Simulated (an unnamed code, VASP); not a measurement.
SiO2 in VASP and in the unnamed code

```
Si O
1.0
     4.17542    0.00000    0.00000
     0.00000    4.17542    0.00000
     0.00000    0.00000    2.66779
Si O
2 4
Direct
  0.00000 0.00000 0.00000
  0.50000 0.50000 0.50000
  0.30578 0.30578 0.00000
  0.19422 0.80578 0.50000
  0.69422 0.69422 0.00000
  0.80578 0.19422 0.50000
```

Alike in both runs: functional r2SCAN; dispersion rVV10; k mesh 6 × 6 × 8; occupations gaussian, width 0.02 eV; no spin polarisation.

The unnamed code relaxed the structure, and its values are those at the end. VASP's run is a single point on that final structure, the one shown.

```csv
,VASP,unnamed code
version,VASP 6.6.1,unnamed code
potentials or method,"VASP PAW PBE potentials, release 64 (Si, O)","scalar-relativistic, plane waves, PAW"
plane-wave cutoff (eV),520,500
valence electrons in the cell,32,32
```

VASP gave:

```
gap on the k mesh at the Fermi level (eV) : 6.56
least direct gap on the mesh (eV)         : 6.56
pressure (GPa)                            : 0.6
rms of the force components (eV/Å)        : 0.012
```

Task: What did the unnamed code give for the same quantities?

Result: gap on the k mesh at the Fermi level (eV): 6.57; least direct gap on the mesh (eV): 6.57; pressure (GPa): 0.0; rms of the force components (eV/Å): 0.000.

VASP's potentials were made for PBE, not for r2SCAN.

How long it took:

- unnamed code: 11 s of wall time on 4 threads of an Intel Xeon Platinum 8488C (Sapphire Rapids), started by `dft run input.yaml --threads 4 --pin off --max-ram 10240MiB --backend cpu --events-out ev --progress --plain --runs-dir out`.

Each run was timed once on a shared host, so it is rough. The unnamed code's time covers its whole relaxation, of 6 steps. The unnamed code was a development build.
